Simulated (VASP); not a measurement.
Wanted: the native input for a VASP 6.6.1 run.

```
Task                   : single point
Functional             : PBE
Potentials or basis    : VASP PAW PBE potentials, release 64 (Fe, O)
Cutoff                 : 600 eV
k mesh                 : 20 × 20 × 20
Occupations            : gaussian, width 0.15 eV
Spin                   : collinear spin, ferromagnetic start
Starting moments       : [3.79, 0.35] μB
Dipole correction      : no
Further INCAR settings : ALGO = Normal; EDIFF = 1e-06; NBANDS = 18
```

The structure of FeO lies in POSCAR:

```
FeO
1.0
    0.0000000000      2.1554000000      2.3278320000
    2.1554000000      0.0000000000      2.3278320000
    2.1554000000      2.1554000000      0.0000000000
Fe O
1 1
Direct
    0.0000000000      0.0000000000      0.0000000000
    0.5000000000      0.5000000000      0.5000000000
```

This cell differs from its parent crystal: strain +0.000 along x and y, +0.080 along z.

One way to write it, as run:

INCAR

```
SYSTEM = FeO
PREC = Accurate
ENCUT = 600
EDIFF = 1E-6
ISMEAR = 0
SIGMA = 0.15
LREAL = .FALSE.
LASPH = .TRUE.
NELM = 200
ALGO = Normal
ISIF = 2
LWAVE = .FALSE.
LCHARG = .TRUE.
ISPIN = 2
MAGMOM = 3.79 0.35
LORBIT = 11
LMAXMIX = 4
GGA = PE
LELF = .TRUE.
LVHAR = .TRUE.
NBANDS = 18
GGA_COMPAT = .FALSE.
```

KPOINTS

```
Automatic mesh
0
G
  20 20 20
  0 0 0
```

Potentials or basis: VASP PAW PBE potentials, release 64 (Fe, O).

Command:

```bash
$ cat potpaw_PBE.64/Fe/POTCAR potpaw_PBE.64/O/POTCAR > POTCAR
$ mpirun -np 1 vasp_std > vasp.out
```

It gave:

```json
{"Pressure": "-10.8 GPa", "Band gap on the k mesh": "zero (filled and empty bands overlap)", "Net moment": "4.00 μB per cell", "Site moments": "Fe +3.62; O +0.29 μB", "Valence electrons inside the program's atomic spheres": "Fe 6.63; O 4.96"}
```

Caveat: the cell differs from its parent crystal (strain +0.000 along x and y, +0.080 along z); the cell stands under tension; a cell with one magnetic atom can't hold antiferromagnetic order, which such compounds often take; semilocal functionals often make such compounds metallic where correlation or magnetic order opens a gap, which also shifts bond lengths.

It took 12 min on 1 thread of Oxide Virtual Turin-like Processor, with other jobs on the host, peak memory 0.51 GiB.
